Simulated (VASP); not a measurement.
# I (Cmce) in VASP: a series of runs, part 2 of 3

VASP 6.6.1. The steps go on from the part before.

## Step 3: Single point, PBE

This run uses another cell than the first one, of 44.34 Å³/atom.

Input file INCAR:

```
SYSTEM = I
PREC = Accurate ; ENCUT = 520
EDIFF = 1E-6 ; ISMEAR = 0
SIGMA = 0.01 ; LREAL = .False.
LASPH = .True. ; NELM = 60
ALGO = Normal ; ISIF = 2
LWAVE = .False. ; LCHARG = .False.
GGA = PE ; NBANDS = 22
```

Input file KPOINTS:

```
regular mesh
0
Gamma
  6 6 4
  0 0 0
```

Input file POSCAR:

```
I
1.0
    3.8714391430     -2.3224371883      0.0000000000
    3.8714391430      2.3224371883      0.0000000000
    0.0000000000      0.0000000000      9.8640677120
I
4
Direct
    0.8452745256      0.1547254744      0.8800124193
    0.3452745256      0.6547254744      0.6199875807
    0.1547254744      0.8452745256      0.1199875807
    0.6547254744      0.3452745256      0.3800124193
```

Potentials or basis: VASP PAW PBE potentials, release 64 (I).

On the command line:

```sh
cat potpaw_PBE.64/I/POTCAR > POTCAR
mpirun -np 1 vasp_std > vasp.out
```

OUTCAR:

```text
SYSTEM = I
   PREC = Accurate
   ENCUT = 520
   EDIFF = 1E-6
   ISMEAR = 0
   LREAL = .False.
   LASPH = .True.
   NELM = 60
   ISIF = 2
   GGA = PE

 ion  position               nearest neighbor table
   1  0.845  0.155  0.880-   3 2.77   2 3.46   2 3.46
   2  0.345  0.655  0.620-   4 2.77   1 3.46   1 3.46
   3  0.155  0.845  0.120-   1 2.77   4 3.46   4 3.46
   4  0.655  0.345  0.380-   2 2.77   3 3.46   3 3.46

  LATTYP: Found a base centered orthorhombic cell.
 ALAT       =     4.6448743766
 B/A-ratio  =     1.6669725935
 C/A-ratio  =     2.1236457463

  Lattice vectors:

 A1 = (  -3.8714391430,  -2.3224371883,   0.0000000000)
 A2 = (   3.8714391430,  -2.3224371883,   0.0000000000)
 A3 = (   0.0000000000,   0.0000000000,   9.8640677120)

Analysis of symmetry for initial positions (statically):
=====================================================================
 Subroutine PRICEL returns:
 Original cell was already a primitive cell.

 Routine SETGRP: Setting up the symmetry group for a
 base centered orthorhombic supercell.

 Subroutine GETGRP returns: Found  8 space group operations
 (whereof  4 operations were pure point group operations)
 out of a pool of  8 trial point group operations.

The static configuration has the point symmetry C_2h.
 The point group associated with its full space group is D_2h.

Analysis of symmetry for dynamics (positions and initial velocities):
=====================================================================
 Subroutine PRICEL returns:
 Original cell was already a primitive cell.

 Routine SETGRP: Setting up the symmetry group for a
 base centered orthorhombic supercell.

 Subroutine GETGRP returns: Found  8 space group operations
 (whereof  4 operations were pure point group operations)
 out of a pool of  8 trial point group operations.

The dynamic configuration has the point symmetry C_2h.
 The point group associated with its full space group is D_2h.

 Subroutine INISYM returns: Found  8 space group operations
 (whereof  4 operations are pure point group operations),
 and found     1 'primitive' translations

----------------------------------------------------------------------------------------

                                     Primitive cell

  volume of cell :     177.3791

  direct lattice vectors                    reciprocal lattice vectors
     3.871439143 -2.322437188  0.000000000     0.129150939 -0.215291075  0.000000000
     3.871439143  2.322437188  0.000000000     0.129150939  0.215291075  0.000000000
     0.000000000  0.000000000  9.864067712     0.000000000  0.000000000  0.101378055

  length of vectors
     4.514615768  4.514615768  9.864067712     0.251058185  0.251058185  0.101378055

  position of ions in fractional coordinates (direct lattice)
     0.845274526  0.154725474  0.880012419
     0.345274526  0.654725474  0.619987581
     0.154725474  0.845274526  0.119987581
     0.654725474  0.345274526  0.380012419

  ion indices of the primitive-cell ions
   primitive index   ion index
                 1           1
                 2           2
                 3           3
                 4           4

----------------------------------------------------------------------------------------

 KPOINTS: regular mesh

Automatic generation of k-mesh.
 Grid dimensions read from file:
 generate k-points for:    6    6    4

 Generating k-lattice:

  Cartesian coordinates                     Fractional coordinates (reciprocal lattice)
     0.021525156 -0.035881846  0.000000000     0.166666667  0.000000000  0.000000000
     0.021525156  0.035881846  0.000000000     0.000000000  0.166666667  0.000000000
     0.000000000  0.000000000  0.025344514     0.000000000  0.000000000  0.250000000

  Length of vectors
     0.041843031  0.041843031  0.025344514

  Shift w.r.t. Gamma in fractional coordinates (k-lattice)
     0.000000000  0.000000000  0.000000000

 Subroutine IBZKPT returns following result:
 ===========================================

 Found     39 irreducible k-points:

 Following reciprocal coordinates:
            Coordinates               Weight
  0.000000  0.000000  0.000000      1.000000
  0.166667  0.000000  0.000000      4.000000
  0.333333  0.000000  0.000000      4.000000
  0.500000  0.000000  0.000000      2.000000
  0.166667  0.166667  0.000000      2.000000
  0.333333  0.166667  0.000000      4.000000
[... 16 lines left out ...]
  0.333333  0.333333  0.250000      4.000000
  0.500000  0.333333  0.250000      8.000000
 [... further k-points ...]
   k-points           NKPTS =     39   k-points in BZ     NKDIM =     39   number of bands    NBANDS=     22
   number of dos      NEDOS =    301   number of ions     NIONS =      4
   total plane-waves  NPLWV = 103680
   dimension x,y,z NGX =    36 NGY =   36 NGZ =   80
   dimension x,y,z NGXF=    72 NGYF=   72 NGZF=  160
   ions per type =               4
   NGX,Y,Z   is equivalent  to a cutoff of  13.26, 13.26, 13.48 a.u.
   NGXF,Y,Z  is equivalent  to a cutoff of  26.51, 26.51, 26.97 a.u.
 SYSTEM =  I
   PREC   = accura    normal or accurate (medium, high low for compatibility)
   ISTART =      0    job   : 0-new  1-cont  2-samecut
   ICHARG =      2    charge: 1-file 2-atom 10-const
   ISPIN  =      1    spin polarized calculation?
   LNONCOLLINEAR =      F non collinear calculations
   LSORBIT =      F    spin-orbit coupling
   LASPH  =      T    aspherical Exc in radial PAW
   ENCUT  =  520.0 eV  38.22 Ry    6.18 a.u.   8.39  8.39 18.34*2*pi/ulx,y,z
   NELM   =     60;   NELMIN=  2; NELMDL= -5     # of ELM steps
   EDIFF  = 0.1E-05   stopping-criterion for ELM
   LREAL  =      F    real-space projection
   EDIFFG = 0.1E-04   stopping-criterion for IOM
   NSW    =      0    number of steps for IOM
   IBRION =     -1    ionic relax: 0-MD 1-quasi-New 2-CG
   NFREE  =      0    steps in history (QN), initial steepest desc. (CG)
   ISIF   =      2    stress and relaxation
   ISYM   =      2    0-nonsym 1-usesym 2-fastsym
   POTIM  = 0.5000    time-step for ionic-motion
   TEBEG  =    0.0;   TEEND  =   0.0 temperature during run
   PSTRESS=    0.0 pullay stress
   NELECT =      28.0000    total number of electrons
   NUPDOWN=      -1.0000    fix difference up-down
   EMIN   =  10.00;   EMAX   =-10.00  energy-range for DOS
   EFERMI =   0.00;   METHOD = LEGACY
   ISMEAR =     0;   SIGMA  =   0.01  broadening in eV -4-tet -1-fermi 0-gaus
   EFERMI_NEDOS =   21; number of points for ismear=-14 and -15
   IALGO  =     38    algorithm
   IMIX   =      4    mixing-type and parameters
     AMIX     =   0.40;   BMIX     =  1.00
     AMIX_MAG =   1.60;   BMIX_MAG =  1.00
  volume/ion in A,a.u.               =      44.34       299.25
  Fermi-wavevector in a.u.,A,eV,Ry     =   0.884762  1.671959 10.650703  0.782805
  Thomas-Fermi vector in A             =   2.005706
   LORBIT       =      0    0 simple, 1 ext, 2 COOP (PROOUT), +10 PAW based schemes
   GGA     = PE    functional components
   LHFCALC =     F    Hartree Fock is set to
   AEXX    =    0.0000 exact exchange contribution
   IVDW    =     0    specifies the selected vdW correction
   LEPSILON=     F    determine dielectric tensor
   LRPA    =     F    only Hartree local field effects (RPA)
 non-spin polarized calculation
 Gauss-broadening in eV      SIGMA  =   0.01
  energy-cutoff  :      520.00
  volume of cell :      177.38
 maximum number of plane-waves:      4801
 NGX is ok and might be reduce to    36

 number of electron      27.9999998 magnetization

 Free energy of the ion-electron system (eV)
  ---------------------------------------------------
  ext. energy  EPLUGINS =         0.00000000
  ---------------------------------------------------
  free energy    TOTEN  =        -6.03995476 eV

  energy without entropy =       -6.03995476  energy(sigma->0) =       -6.03995476

 E-fermi :   2.2817     XC(G=0):  -7.8318

 val. band max:        2.2132416098   @ k =   0.0000   0.0000   0.0000
 cond. band min:       3.2441983048   @ k =   0.5000   0.5000   0.0000
 fundamental gap:      1.0309566950
 Fermi energy:         2.2816685094

 k-point     1 :       0.0000    0.0000    0.0000
  band No.  band energies     occupation
      1     -11.1929      2.00000
      2     -10.6073      2.00000
      3      -9.5063      2.00000
      4      -8.4228      2.00000
      5      -2.2493      2.00000
      6      -0.8254      2.00000
[... 574 lines left out ...]
      6      -1.4363      2.00000
[... 14 lines left out ...]
     21       9.8412      0.00000
     22      10.2852      0.00000

 [... further k-points ...]
[... 5 lines left out ...]
  --------------------------------------------------------------------------------------
  -------------------------------------------------------------------------------------
  Total        0.7532818      0.3504441      0.4885778      0.0000000      0.0000000      0.0000000
  in kB        6.8040204      3.1653873      4.4130803      0.0000000      0.0000000      0.0000000
  external PRESSURE =       4.7941627 kB  Pullay stress =       0.0000000 kB

 VOLUME and BASIS-vectors are now :
 -----------------------------------------------------------------------------
  energy-cutoff  :      520.00
  volume of cell :      177.38
      direct lattice vectors                 reciprocal lattice vectors
     3.871439143 -2.322437188  0.000000000     0.129150939 -0.215291075  0.000000000
     3.871439143  2.322437188  0.000000000     0.129150939  0.215291075  0.000000000
     0.000000000  0.000000000  9.864067712     0.000000000  0.000000000  0.101378055

 POSITION                                       TOTAL-FORCE (eV/Angst)
 -----------------------------------------------------------------------------------
      3.87144     -1.60376      8.68050         0.000000      0.080438     -0.184564
      3.87144      0.71868      6.11560         0.000000      0.080438      0.184564
      3.87144      1.60376      1.18357         0.000000     -0.080438      0.184564
      3.87144     -0.71868      3.74847         0.000000     -0.080438     -0.184564
 -----------------------------------------------------------------------------------
    total drift:                               -0.000000     -0.000000     -0.000000

  FREE ENERGIE OF THE ION-ELECTRON SYSTEM (eV)
  ---------------------------------------------------
  free  energy   TOTEN  =        -6.0399547579 eV

  energy  without entropy=       -6.0399547579  energy(sigma->0) =       -6.03995476
```

OSZICAR:

```text
N       E                     dE             d eps       ncg     rms          rms(c)
DAV:   1     0.156033808928E+03    0.15603E+03   -0.10197E+04  1716   0.101E+03
DAV:   2     0.659887321342E+01   -0.14943E+03   -0.14469E+03  2386   0.156E+02
DAV:   3    -0.596578909001E+01   -0.12565E+02   -0.12520E+02  2186   0.513E+01
DAV:   4    -0.625319537789E+01   -0.28741E+00   -0.28736E+00  2202   0.924E+00
DAV:   5    -0.626045892172E+01   -0.72635E-02   -0.72634E-02  2180   0.149E+00    0.902E+00
DAV:   6    -0.609545036452E+01    0.16501E+00   -0.14889E-01  2028   0.170E+00    0.613E+00
DAV:   7    -0.604898120830E+01    0.46469E-01   -0.36547E-01  1986   0.265E+00    0.619E-01
DAV:   8    -0.603976360246E+01    0.92176E-02   -0.49805E-02  1890   0.103E+00    0.302E-01
DAV:   9    -0.603987183635E+01   -0.10823E-03   -0.11537E-03  2094   0.188E-01    0.205E-01
DAV:  10    -0.603996537073E+01   -0.93534E-04   -0.12670E-04  1980   0.622E-02    0.117E-01
DAV:  11    -0.603995915759E+01    0.62131E-05   -0.49559E-05  2010   0.332E-02    0.255E-02
DAV:  12    -0.603995420280E+01    0.49548E-05   -0.16829E-05  2082   0.201E-02    0.999E-03
DAV:  13    -0.603995475786E+01   -0.55506E-06   -0.36996E-06  1898   0.890E-03
   1 F= -.60399548E+01 E0= -.60399548E+01  d E =-.181280E-24
```

Run time: 2.2 min. Hardware: 1 thread of Intel Xeon 8259CL, shared host; peak memory 0.35 GiB.

Results:

* Free energy: -6.0400 eV
* Pressure: 0.5 GPa
* Largest force: 0.201 eV/Å
* Band gap on the k mesh: 1.03 eV (least direct gap 1.11 eV)

Forces on the atoms (eV/Å):
```
I    0.000  0.080 -0.185
I    0.000  0.080  0.185
I    0.000 -0.080  0.185
I    0.000 -0.080 -0.185
```

Stress tensor (GPa, compression positive):
```
0.68 0.00 0.00
0.00 0.32 0.00
0.00 0.00 0.44
```

Caveat: spin-orbit coupling is left out, which moves the levels of the heavy elements. A k mesh can miss the band edges.

[end of part 2 of 3]
